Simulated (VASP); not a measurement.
# Ca (I4/mmm) in VASP: single point with PBEsol

Aim: the single point of Ca with PBEsol.

All numbers are computed with VASP 6.6.1; they aren't measurements. Logs are shortened: lines on timing, memory, paths and dates and some standing lists are left out, and cuts for length are marked.

### 1 The cell of the first run

It takes space group I4/mmm (No. 139, tetragonal). Conventional cell: a = 5.199 Å, b = 5.199 Å, c = 11.120 Å, α = 90.00°, β = 90.00°, γ = 90.00°. Within 4.8 Å of Ca (site symmetry -4m2) lie 8 Ca at 3.68 to 3.81 Å. Ca (site symmetry 4/mmm) has 12 Ca at 3.81 to 5.20 Å within 5.2 Å.

### 2 Single point, PBEsol

INCAR reads:

```
  ALGO = Normal
  EDIFF = 1E-6
  ENCUT = 520
  GGA = PS
  ISIF = 2
  ISMEAR = -1
  LASPH = T
  LCHARG = F
  LREAL = F
  LWAVE = F
  NBANDS = 22
  NELM = 100
  PREC = Accurate
  SIGMA = 0.05
```

KPOINTS reads:

```
k-points
0
Gamma
  6 6 6
```

POSCAR reads:

```
Ca
1.0
   -2.5993260000      2.5993260000      5.5599290000
    2.5993260000     -2.5993260000      5.5599290000
    2.5993260000      2.5993260000     -5.5599290000
Ca
3
Direct
    0.7500000000      0.2500000000      0.5000000000
    0.2500000000      0.7500000000      0.5000000000
    0.5000000000      0.5000000000      0.0000000000
```

Potentials or basis: VASP PAW PBE potentials, release 64 (Ca_sv).

Command:

```sh
$ cat potpaw_PBE.64/Ca_sv/POTCAR > POTCAR
$ mpirun -np 1 vasp_std > vasp.out
```

OUTCAR:

```text
EDIFF = 1E-6
   ENCUT = 520
   GGA = PS
   ISIF = 2
   ISMEAR = -1
   LASPH = T
   LREAL = F
   NELM = 100
   PREC = Accurate

 ion  position               nearest neighbor table
   1  0.750  0.250  0.500-
   2  0.250  0.750  0.500-
   3  0.500  0.500  0.000-

  LATTYP: Found a body centered tetragonal cell.
 ALAT       =     5.1986520000
 C/A-ratio  =     2.1389887225

  Lattice vectors:

 A1 = (  -2.5993260000,   2.5993260000,   5.5599290000)
 A2 = (   2.5993260000,  -2.5993260000,   5.5599290000)
 A3 = (   2.5993260000,   2.5993260000,  -5.5599290000)

Analysis of symmetry for initial positions (statically):
=====================================================================
 Subroutine PRICEL returns:
 Original cell was already a primitive cell.

 Routine SETGRP: Setting up the symmetry group for a
 body centered tetragonal supercell.

 Subroutine GETGRP returns: Found 16 space group operations
 (whereof 16 operations were pure point group operations)
 out of a pool of 16 trial point group operations.

The static configuration has the point symmetry D_4h.

Analysis of symmetry for dynamics (positions and initial velocities):
=====================================================================
 Subroutine PRICEL returns:
 Original cell was already a primitive cell.

 Routine SETGRP: Setting up the symmetry group for a
 body centered tetragonal supercell.

 Subroutine GETGRP returns: Found 16 space group operations
 (whereof 16 operations were pure point group operations)
 out of a pool of 16 trial point group operations.

The dynamic configuration has the point symmetry D_4h.

 Subroutine INISYM returns: Found 16 space group operations
 (whereof 16 operations are pure point group operations),
 and found     1 'primitive' translations

----------------------------------------------------------------------------------------

                                     Primitive cell

  volume of cell :     150.2625
[... 74 lines left out ...]
   number of dos      NEDOS =    301   number of ions     NIONS =      3
   total plane-waves  NPLWV = 125000
   dimension x,y,z NGX =    50 NGY =   50 NGZ =   50
   dimension x,y,z NGXF=   100 NGYF=  100 NGZF=  100
   ions per type =               3
   NGX,Y,Z   is equivalent  to a cutoff of  12.47, 12.47, 12.47 a.u.
   NGXF,Y,Z  is equivalent  to a cutoff of  24.94, 24.94, 24.94 a.u.
 SYSTEM =  unknown system
   PREC   = accura    normal or accurate (medium, high low for compatibility)
   ISTART =      0    job   : 0-new  1-cont  2-samecut
   ICHARG =      2    charge: 1-file 2-atom 10-const
   ISPIN  =      1    spin polarized calculation?
   LNONCOLLINEAR =      F non collinear calculations
   LSORBIT =      F    spin-orbit coupling
   LASPH  =      T    aspherical Exc in radial PAW
   ENCUT  =  520.0 eV  38.22 Ry    6.18 a.u.  12.39 12.39 12.39*2*pi/ulx,y,z
   NELM   =    100;   NELMIN=  2; NELMDL= -5     # of ELM steps
   EDIFF  = 0.1E-05   stopping-criterion for ELM
   LREAL  =      F    real-space projection
[... 7 lines left out ...]
   TEBEG  =    0.0;   TEEND  =   0.0 temperature during run
   PSTRESS=    0.0 pullay stress
   NELECT =      30.0000    total number of electrons
   NUPDOWN=      -1.0000    fix difference up-down
   EMIN   =  10.00;   EMAX   =-10.00  energy-range for DOS
   EFERMI =   0.00;   METHOD = LEGACY
   ISMEAR =    -1;   SIGMA  =   0.05  broadening in eV -4-tet -1-fermi 0-gaus
   EFERMI_NEDOS =   21; number of points for ismear=-14 and -15
   IALGO  =     38    algorithm
   IMIX   =      4    mixing-type and parameters
     AMIX     =   0.40;   BMIX     =  1.00
     AMIX_MAG =   1.60;   BMIX_MAG =  1.00
  volume/ion in A,a.u.               =      50.09       338.01
  Fermi-wavevector in a.u.,A,eV,Ry     =   0.956823  1.808134 12.456277  0.915511
  Thomas-Fermi vector in A             =   2.085786
   LORBIT       =      0    0 simple, 1 ext, 2 COOP (PROOUT), +10 PAW based schemes
   GGA     = PS    functional components
   LHFCALC =     F    Hartree Fock is set to
   AEXX    =    0.0000 exact exchange contribution
   IVDW    =     0    specifies the selected vdW correction
   LEPSILON=     F    determine dielectric tensor
   LRPA    =     F    only Hartree local field effects (RPA)
 non-spin polarized calculation
  energy-cutoff  :      520.00
  volume of cell :      150.26
 maximum number of plane-waves:      4074
 NGX is ok and might be reduce to    50

 number of electron      29.9999999 magnetization

 Free energy of the ion-electron system (eV)
  ---------------------------------------------------
  ext. energy  EPLUGINS =         0.00000000
  ---------------------------------------------------
  free energy    TOTEN  =        -5.22145173 eV

  energy without entropy =       -5.19112562  energy(sigma->0) =       -5.20628868

 E-fermi :   1.1588     XC(G=0):  -7.2022

 val. band max:        1.1557317719   @ k =   0.5000   0.3333   0.0000
 cond. band min:       1.1851958842   @ k =   0.0000   0.0000   0.0000
 fundamental gap:      0.0294641123
 Fermi energy:         1.1587853623

 k-point     1 :       0.0000    0.0000    0.0000
  band No.  band energies     occupation
      1     -41.0833      2.00000
      2     -40.8910      2.00000
      3     -40.8709      2.00000
      4     -22.1658      2.00000
      5     -22.1658      2.00000
      6     -22.1195      2.00000
[... 589 lines left out ...]
     21       2.7488      0.00000
     22       2.9044      0.00000

 [... further k-points ...]

------------------------ aborting loop because EDIFF is reached ----------------------------------------

  FORCE on cell =-STRESS in cart. coord.  units (eV):
  Direction    XX          YY          ZZ          XY          YZ          ZX
  --------------------------------------------------------------------------------------
  -------------------------------------------------------------------------------------
  Total       -0.6705964     -0.6705964      0.5319445      0.0000000      0.0000000      0.0000000
  in kB       -7.1502473     -7.1502473      5.6718683      0.0000000      0.0000000      0.0000000
  external PRESSURE =      -2.8762087 kB  Pullay stress =       0.0000000 kB

 VOLUME and BASIS-vectors are now :
 -----------------------------------------------------------------------------
  energy-cutoff  :      520.00
  volume of cell :      150.26
      direct lattice vectors                 reciprocal lattice vectors
    -2.599326000  2.599326000  5.559929000     0.000000000  0.192357557  0.089929206
     2.599326000 -2.599326000  5.559929000     0.192357557  0.000000000  0.089929206
     2.599326000  2.599326000 -5.559929000     0.192357557  0.192357557  0.000000000

 POSITION                                       TOTAL-FORCE (eV/Angst)
 -----------------------------------------------------------------------------------
     -0.00000      2.59933      2.77996        -0.000000      0.000000      0.000000
      2.59933     -0.00000      2.77996         0.000000     -0.000000     -0.000000
      0.00000      0.00000      5.55993        -0.000000     -0.000000     -0.000000
 -----------------------------------------------------------------------------------
    total drift:                               -0.000000      0.000000     -0.000000

  FREE ENERGIE OF THE ION-ELECTRON SYSTEM (eV)
  ---------------------------------------------------
  free  energy   TOTEN  =        -5.2214517342 eV

  energy  without entropy=       -5.1911256249  energy(sigma->0) =       -5.20628868
```

Run time: 2.1 min. Hardware: 1 thread of Intel Xeon (Emerald Rapids), shared host; peak memory 0.36 GiB.

Results:

| Quantity | Value |
| --- | --- |
| Free energy | -5.2215 eV |
| Pressure | -0.3 GPa |
| Band gap on the k mesh | zero (bands 15 and 16 overlap by 0.55 eV) |

Stress tensor (GPa, compression positive):
```
-0.72  0.00  0.00
 0.00 -0.72  0.00
 0.00  0.00  0.57
```

Levels at points of the mesh, in eV from the Fermi level:
```csv
k point,band 11,band 12,band 13,band 14,band 15,band 16,band 17,band 18,band 19,band 20
"(0.00, 0.00, 0.00)",-23.03,-23.03,-3.69,-0.13,0.03,0.91,1.10,1.10,1.12,1.26
"(0.50, 0.00, 0.00)",-23.09,-23.08,-2.16,-1.64,-0.02,0.08,0.70,0.98,1.34,1.47
"(0.50, 0.50, 0.00)",-23.02,-23.02,-1.04,-1.01,-0.61,-0.16,0.10,0.69,1.12,1.35
"(0.50, 0.50, 0.50)",-23.03,-23.03,-2.69,-2.02,-0.29,0.36,0.84,0.84,1.10,1.93
```

Caveat: the PAW data sets were made with another functional, which shifts forces and pressure a little.

The gap in the log of VASP goes by the Fermi energy; the results here count the filled bands.